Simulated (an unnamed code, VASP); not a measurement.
**GaNi2O5 in VASP and in the unnamed code**

```
CELL_PARAMETERS angstrom
1.78742 -4.94383 0.00000
1.78742 4.94383 0.00000
0.00000 0.00000 10.96583
ATOMIC_POSITIONS crystal
Ga 0.08416 0.91584 0.75000
Ga 0.91584 0.08416 0.25000
Ni 0.78197 0.21803 0.90162
Ni 0.78197 0.21803 0.59838
Ni 0.21803 0.78197 0.09838
Ni 0.21803 0.78197 0.40162
O 0.96002 0.03998 0.87668
O 0.96002 0.03998 0.62332
O 0.67763 0.32237 0.75000
O 0.23249 0.76751 0.91628
O 0.23249 0.76751 0.58372
O 0.03998 0.96002 0.12332
O 0.03998 0.96002 0.37668
O 0.32237 0.67763 0.25000
O 0.76751 0.23249 0.08372
O 0.76751 0.23249 0.41628
```

Alike in both runs: functional PBE; k mesh 5 × 5 × 2; occupations gaussian, width 0.2 eV; collinear spin.

The unnamed code relaxed the structure, and its values are those at the end. VASP's run is a single point on that final structure, the one shown.

|  | VASP | unnamed code |
| --- | --- | --- |
| version | VASP 6.6.1 | unnamed code |
| potentials or method | VASP PAW PBE potentials, release 64 (Ga_d, Ni, O) | scalar-relativistic, plane waves, PAW |
| plane-wave cutoff (eV) | 520 | 420 |
| valence electrons in the cell | 126 | 158 |

VASP gave:

```
gap on the k mesh at the Fermi level (eV)                     : none
pressure (GPa)                                                : 0.7
rms of the force components (eV/Å)                            : 0.038
net moment per atom (μB)                                      : 0.42
size of the moment on the site where the two differ most (μB) : 0.91
```

Q: Which values does the unnamed code return?

A: gap on the k mesh at the Fermi level (eV): none; pressure (GPa): 0.3; rms of the force components (eV/Å): 0.026; net moment per atom (μB): 0.42; size of the moment on the site where the two differ most (μB): 0.89.

Site moments also hang on the region over which each program counts them. A gap of «none» marks a metal or a gap that the smearing closes. VASP's potentials hold 126 valence electrons a cell and the unnamed code's 158, so a difference there can come from the potentials and not from the codes.

The k mesh is coarse, so the values compare programs but aren't converged.

Cost of the runs:

|  | VASP | unnamed code |
| --- | --- | --- |
| wall time | not given | 260 s |
| run on | 1 core | 1 thread |
| processor | virtual AMD Turin | Intel Xeon 6975P-C (Granite Rapids) |
| launch command | `mpirun -np 1 vasp_std > vasp.out` | `dft run input.yaml --threads 1 --pin off --max-ram 2560MiB --backend cpu --events-out ev --progress --plain --runs-dir out` |

Each time is that of a single run on a host shared with other jobs, which can slow it. The unnamed code's time covers its whole relaxation, of 9 steps. The unnamed code was a development build.
